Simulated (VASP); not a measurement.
Wanted: the native input for a VASP 6.6.1 run.

| Quantity | Value |
| --- | --- |
| Task | single point |
| Functional | PBEsol |
| Potentials or basis | VASP PAW PBE potentials, release 64 (Fe) |
| Cutoff | 520 eV |
| k mesh | 18 × 18 × 12 |
| Occupations | gaussian, width 0.1 eV |
| Spin | no spin polarisation |
| Dipole correction | no |
| Further INCAR settings | ALGO = Fast; EDIFF = 1e-06; NBANDS = 15 |

The structure of Fe lies in POSCAR:

```
Fe
1.0
    2.4289031328      0.0000000000      0.0000000000
   -1.2144515664      2.1034918163      0.0000000000
    0.0000000000      0.0000000000      3.8416629158
Fe
2
Direct
    0.3333333333      0.6666666667      0.2500000000
    0.6666666667      0.3333333333      0.7500000000
```

These files were run (other wordings do the same):

INCAR

```
PREC     = Accurate       # precision mode
ENCUT    = 520            # plane-wave cutoff, eV
EDIFF    = 1E-6           # SCF threshold, eV
ISMEAR   = 0              # smearing method
SIGMA    = 0.1            # smearing width, eV
LREAL    = False          # projectors in reciprocal space
LASPH    = True           # aspherical terms in the spheres
NELM     = 80             # most SCF steps
ALGO     = Fast           # electronic algorithm
ISIF     = 2              # what is computed and relaxed
LWAVE    = False          # write WAVECAR
LCHARG   = False          # write CHGCAR
GGA      = PS             # functional
NBANDS   = 15             # bands
```

KPOINTS

```
regular mesh
0
Gamma
  18 18 12
```

Potentials or basis: VASP PAW PBE potentials, release 64 (Fe).

The run is started by

```console
$ cat potpaw_PBE.64/Fe/POTCAR > POTCAR
$ mpirun -np 1 vasp_std > vasp.out
```

Results of the run:

```yaml
Pressure: -0.3 GPa
Band_gap_on_the_k_mesh: zero (band 8 reaches 8.15 eV, above the bottom of band 9 at 6.10 eV)
```

Caveat: the PAW data sets were made with another functional, which shifts forces and pressure a little; the run has no spin polarisation.

Run time: 75 s on 1 thread of AMD EPYC 7R43 64-Core Processor (Zen 3), on a shared host, peak memory 0.14 GiB.
